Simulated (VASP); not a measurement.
Runs of VASP 6.6.1 on AlP. The structure is that of space group F-43m (No. 216), or close to it. The cells are those of the table. 

```csv
task,level,potentials or basis,cell,k mesh,gap on the mesh (eV),pressure (GPa)
single point,PBEsol,"VASP PAW PBE potentials, release 64 (Al, P)","a = 3.729 Å, angles 60.0°, 2 atoms",8 × 8 × 8,1.21,12.1
single point,PBEsol,"VASP PAW PBE potentials, release 64 (Al, P)","a = 3.537 Å, angles 60.0°, 2 atoms",10 × 10 × 10,0.79,40.1
relaxation of cell and atoms,PBEsol,"VASP PAW PBE potentials, release 64 (Al, P)","relaxed to 12 GPa from a = 3.868 Å, angles 60.0°, 2 atoms",8 × 8 × 8,1.21,12.0
single point,PBEsol,"VASP PAW PBE potentials, release 64 (Al, P)","a = 3.537 Å, angles 60.0°, 2 atoms",8 × 8 × 8,0.79,40.1
single point,LDA,"VASP PAW LDA potentials, release 64 (Al, P)","a = 3.729 Å, angles 60.0°, 2 atoms",8 × 8 × 8,1.22,(a)
relaxation of cell and atoms,PBEsol,"VASP PAW PBE potentials, release 64 (Al, P)","relaxed to 40 GPa from a = 3.868 Å, angles 60.0°, 2 atoms",8 × 8 × 8,0.79,40.0
relaxation of cell and atoms,PBEsol,"VASP PAW PBE potentials, release 64 (Al, P)","relaxed to 12 GPa from a = 3.729 Å, angles 60.0°, 2 atoms",10 × 10 × 10,1.21,12.0
```

Alike in all rows: no spin polarisation; cutoff (eV) 500; smearing gaussian 0.01 eV.

Question: Estimate the missing entries.

Answer: (a) 9.9.

Caveats: the PAW data sets were made with another functional, which shifts forces and pressure a little (at least some runs); the cell stands under pressure (at least some runs); semilocal functionals underestimate gaps, and a narrow one can read as zero (at least some runs); the cell is relaxed towards a set pressure, so the run minimises the enthalpy, not the energy (at least some runs).

A k mesh can miss the band edges.

Wall time of the runs with 2 atoms in the input: LDA single point, 4.9 s; PBEsol single point (3 runs), 5.6 to 11 s each; PBEsol cell relaxation (3 runs), 12 to 50 s each. They ran on one MPI rank of Intel Xeon 6975P-C (Granite Rapids) or Intel Xeon Platinum 8488C (Sapphire Rapids). Launch command: `mpirun -np 1 vasp_std > vasp.out`. The times give a sense of scale, and aren't a controlled comparison. The hosts were shared, so the times are rough.
